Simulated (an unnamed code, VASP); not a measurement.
## Two plane-wave programs on CrSO

```
Cr O S
1.0
     2.92442    0.00000    0.00000
    -1.46221    2.53262    0.00000
     0.00000    0.00000   29.04411
Cr O S
1 1 1
Cartesian
  0.0000 0.0000 9.2254
  0.0000 1.6884 10.1089
  1.4622 0.8442 7.6656
```

Alike in both runs: task single point; functional LDA; k mesh 12 × 12 × 1; occupations fermi-dirac, width 0.02 eV; no spin polarisation.

```csv
,VASP,unnamed code
version,VASP 6.6.1,unnamed code
potentials or method,"VASP PAW LDA potentials, release 64 (Cr_pv, O, S)","plane waves, PAW"
plane-wave cutoff (eV),520,420
valence electrons in the cell,24,26
```

|  | VASP | unnamed code | unnamed code less VASP |
| --- | --- | --- | --- |
| rms of the force components (eV/Å) | 0.162 | 0.189 | +0.0264 |

LDA's correlation is that of Perdew and Zunger in VASP and of Perdew and Wang (1992) in the unnamed code. Atom by atom the forces differ by 0.031 eV/Å (rms over components). VASP's potentials hold 24 valence electrons a cell and the unnamed code's 26, so a difference there can come from the potentials and not from the codes. The unnamed code's warnings: xc potential rough in thin density.

Time and hardware:

|  | VASP | unnamed code |
| --- | --- | --- |
| wall time | not given | 3.4 s |
| run on | 1 core | 4 threads |
| processor | Intel Xeon Platinum 8259CL (Skylake/Cascade Lake) | Arm Neoverse V2 |
| launch command | `mpirun -np 1 vasp_std > vasp.out` | `dft run input.yaml --threads 4 --pin off --max-ram 5529MiB --backend cpu --events-out ev --progress --plain --runs-dir out` |

Each time is that of a single run on a host shared with other jobs, which can slow it. A time includes anything else that the run computed. The unnamed code was a development build. These times show the scale of the cost.
